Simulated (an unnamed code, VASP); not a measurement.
One calculation of BiTe, two programs

The input INCAR:

```
PREC = Accurate ; ENCUT = 520
EDIFF = 1E-6 ; ISMEAR = 0
SIGMA = 0.15 ; LREAL = False
LASPH = True ; NELM = 80
ALGO = Normal ; ISIF = 2
LWAVE = False ; LCHARG = False
GGA = PS ; NBANDS = 18
```

KPOINTS

```
regular mesh
0
Gamma
  14 14 14
```

POSCAR

```
BiTe
1.0
    0.0000000000      3.2350000000      3.2350000000
    3.2350000000      0.0000000000      3.2350000000
    3.2350000000      3.2350000000      0.0000000000
Bi Te
1 1
Direct
    0.0000000000      0.0000000000      0.0000000000
    0.4536321484      0.5463678516      0.4536321484
```

Input for the unnamed code:

```yaml
crystal:
  lattice:
    - [0.0, 3.235, 3.235]
    - [3.235, 0.0, 3.235]
    - [3.235, 3.235, 0.0]
  atoms:
    - { symbol: Bi, position: [0.0, 0.0, 0.0] }
    - { symbol: Te, position: [0.4536321484, 0.5463678516, 0.4536321484] }
basis:
  ecutwfc: 420
kpoints:
  mp_grid: { grid: [14, 14, 14] }
hamiltonian:
  xc: pbesol
scf:
  occupations: { method: gaussian, width: 0.15 }
output:
  forces: true
  stress: true
  eigenvalues: true
```

Change from the starting cell: all Te atoms moved -0.300 Å, as atom 2 along Cartesian [0 1 0].

Alike in both runs: task single point; functional PBEsol; k mesh 14 × 14 × 14; occupations gaussian, width 0.15 eV; no spin polarisation.

|  | VASP | unnamed code |
| --- | --- | --- |
| version | VASP 6.6.1 | unnamed code |
| potentials or method | VASP PAW PBE potentials, release 64 (Bi_d, Te) | scalar-relativistic, plane waves, PAW |
| plane-wave cutoff (eV) | 520 | 420 |
| valence electrons in the cell | 21 | 31 |

|  | VASP | unnamed code | unnamed code less VASP |
| --- | --- | --- | --- |
| gap on the k mesh at the Fermi level (eV) | none | none | - |
| pressure (GPa) | -0.1 | -0.1 | +0.01 |
| traceless stress, the component that is largest in VASP (GPa) | 1.38 | 1.35 | -0.029 |
| rms of the force components (eV/Å) | 0.477 | 0.471 | -0.0058 |

VASP's potentials were made for PBE, not for PBEsol. Atom by atom the forces differ by 0.006 eV/Å (rms over components). A gap of «none» marks a metal or a gap that the smearing closes. The functional is the same, so the differences come from potentials, cutoffs and numerics. VASP's potentials hold 21 valence electrons a cell and the unnamed code's 31, so a difference there can come from the potentials and not from the codes.

Neither program's run includes spin-orbit coupling.

Cost of the runs:

|  | unnamed code | VASP |
| --- | --- | --- |
| wall time | 28 s | not given |
| run on | 1 thread | 1 core |
| processor | Intel Xeon Platinum 8259CL (Skylake/Cascade Lake) | Intel Xeon 6975P-C (Granite Rapids) |
| launch command | `dft run input.yaml --threads 1 --pin off --max-ram 2560MiB --backend cpu --events-out ev --progress --plain --runs-dir out` | `mpirun -np 1 vasp_std > vasp.out` |

Each time is that of a single run on a shared host, so it is rough. A run may also have computed things that aren't shown. The unnamed code was a development build.
